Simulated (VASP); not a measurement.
A run of VASP 6.6.1:

The input INCAR:

```
PREC = Accurate
ENCUT = 520
EDIFF = 1E-7
ISMEAR = 0
SIGMA = 0.01
LREAL = Auto
LASPH = T
NELM = 150
ALGO = Normal
ISIF = 2
LWAVE = F
LCHARG = T
ISPIN = 2
MAGMOM = 0.2 0.2 0 0 0 0 0 0 0 0 0.2 0 0.2 0 0 0 0.2 0 0 0 0 0 0 0 0 0 0 0 0 0 0 0
LORBIT = 11
GGA = PE
LELF = T
LVHAR = T
NBANDS = 167
NELECT = 281.0
LUSENCCL = F
```

KPOINTS

```
Automatic mesh
0
Gamma
  2 2 2
  0.5 0.5 0.5
```

The input POSCAR:

```
Zn15Se17
1.0
    5.7317611761      5.7317611761     -5.7317611761
   -5.7317611761      5.7317611761      5.7317611761
    5.7317611761     -5.7317611761      5.7317611761
Se Zn
17 15
Direct
    0.4995189694      0.4504913943      0.0006559290
    0.4995220115      0.7573869268      1.0001039392
    0.2506044580      0.7539959829      0.2496192997
   -0.0026439007      0.7471581753      0.4979726672
    0.4995762814      1.0031314680      0.7512097739
    0.7488432218      0.7538788047      0.7510437561
    0.2503972461      1.0029649822      1.0003054192
   -0.0019690613      0.0030544972      0.2494249183
    0.4995839137      0.2495464248      0.5027021867
    0.7485488301      0.0029872690      0.4986052752
    0.2267191190      0.2306738824      0.7275011180
    0.0017882042      0.2493745807      0.0001916896
    0.4995876686      0.5033816350      0.2728521073
    0.7487311014      0.2521275470      0.2494467929
    0.2502813364      0.5046253112      0.5017943086
    0.0011063190      0.5045920668      0.7509543048
    0.7725849892      0.5035065800      0.0005021518
    0.2390874678      0.5037912373      0.2499657045
   -0.0017252958      0.4977939282      0.4989994180
    0.4995907003      0.7547150593      0.7521368025
    0.7494553974      0.5039094970      0.7402947846
    0.2515211912      0.7545603108      0.0002072171
    0.0096922926      0.7640595825      0.2604469426
    0.4995644667     -0.0008615554      0.5016246144
    0.7600972393      0.7643325692      0.5104643959
    0.2463647329     -0.0079541087      0.7471612106
    0.0008222839     -0.0009263843      0.0002692221
    0.4995687641      0.2449739254      0.2535326950
    0.7475815993      0.0025849637      0.2482299555
    0.2497192666      0.2540450350      0.4902928431
   -0.0104785341      0.2539727382      0.7503598042
    0.7527995994      0.2452531829      0.0003543813
```

Potentials or basis: VASP PAW PBE potentials, release 64 (Se, Zn).

The run is started by

```sh
$ cat potpaw_PBE.64/Se/POTCAR potpaw_PBE.64/Zn/POTCAR > POTCAR
$ mpirun -np 1 vasp_std > vasp.out
```

Hardware: 1 × NVIDIA H100 80GB with 1 thread of AMD EPYC 7R13 Processor (Zen 3), with other jobs on the host.

**Question.** How long does it take, and how much memory?

**Answer.** Wall time 6 min on 1 × NVIDIA H100 80GB with 1 thread of AMD EPYC 7R13 Processor (Zen 3), with other jobs on the host, peak memory 2.2 GiB. Counts: scf iterations 21, k points 4.
